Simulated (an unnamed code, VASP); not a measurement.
TlBr in VASP and in the unnamed code

```xyz
2
Lattice="3.9800 0.0000 0.0000 0.0000 3.9800 0.0000 0.0000 0.0000 3.9800" Properties=species:S:1:pos:R:3 pbc="T T T"
Tl    0.0000    0.0000    0.0000
Br    1.9900    1.9900    1.9900
```

Alike in both runs: task single point; functional PBEsol; k mesh 7 × 7 × 7; occupations fermi-dirac, width 0.05 eV; no spin polarisation.

|  | VASP | unnamed code |
| --- | --- | --- |
| version | VASP 6.6.1 | unnamed code |
| potentials or method | VASP PAW PBE potentials, release 64 (Tl_d, Br) | unnamed-code PAW |
| plane-wave cutoff (eV) | 500 | 420 |
| valence electrons in the cell | 20 | 20 |

|  | VASP | unnamed code | unnamed code less VASP |
| --- | --- | --- | --- |
| gap on the k mesh at the Fermi level (eV) | 2.19 | 2.19 | -0.003 |
| least direct gap on the mesh (eV) | 2.19 | 2.19 | -0.003 |
| pressure (GPa) | -1.2 | -1.2 | +0.03 |

VASP's potentials were made for PBE, not for PBEsol. With one functional, cell and mesh, what is left measures potentials, basis and numerics.

Spin-orbit coupling is off throughout. Noted on the unnamed code's run: odd divisions of the mesh miss points on the zone boundary, where band edges often lie, so the gap on the mesh can be too wide.

Run times:

- unnamed code: 1.3 s of wall time on 1 thread of an Intel Xeon at 2.3 GHz, started by `dft run input.yaml --threads 1 --pin off --max-ram 3584MiB --backend cpu --events-out ev --progress --plain --runs-dir out`.

Each time is that of a single run on a host shared with other jobs, which can slow it. A run may also have computed things that aren't shown. The unnamed code was a development build.
